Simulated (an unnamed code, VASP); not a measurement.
## Si4C: VASP beside the unnamed code

```
Si C
1.0
     5.16177    0.00000    0.00000
    -2.58089    4.47023    0.00000
     0.00000    0.00000    3.51936
Si C
4 1
Direct
  0.00000 0.00000 0.00000
  0.50002 0.00000 0.00000
  0.00000 0.50002 0.00000
  0.49998 0.49998 0.00000
  0.00000 0.00000 0.50000
```

Alike in both runs: functional PBE; k mesh 6 × 6 × 6; occupations gaussian, width 0.1 eV; no spin polarisation.

The unnamed code relaxed the structure, and its values are those at the end. VASP's run is a single point on that final structure, the one shown.

```csv
,VASP,unnamed code
version,VASP 6.6.1,unnamed code
potentials or method,"VASP PAW PBE potentials, release 64 (Si, C)","scalar-relativistic, plane waves, PAW"
plane-wave cutoff (eV),520,420
valence electrons in the cell,20,20
```

|  | VASP | unnamed code | unnamed code less VASP |
| --- | --- | --- | --- |
| gap on the k mesh at the Fermi level (eV) | none | none | - |
| pressure (GPa) | 0.1 | 0.1 | +0.07 |

A gap of «none» marks a metal or a gap that the smearing closes.

Run times:

- unnamed code: 52 s of wall time on 1 thread of an AMD EPYC (Zen 3), started by `dft run input.yaml --threads 1 --pin off --max-ram 2560MiB --backend cpu --events-out ev --progress --plain --runs-dir out`.

Each time is that of a single run on a host shared with other jobs, which can slow it. The unnamed code's time covers its whole relaxation, of 9 steps. The unnamed code was a development build. These times show the scale of the cost.
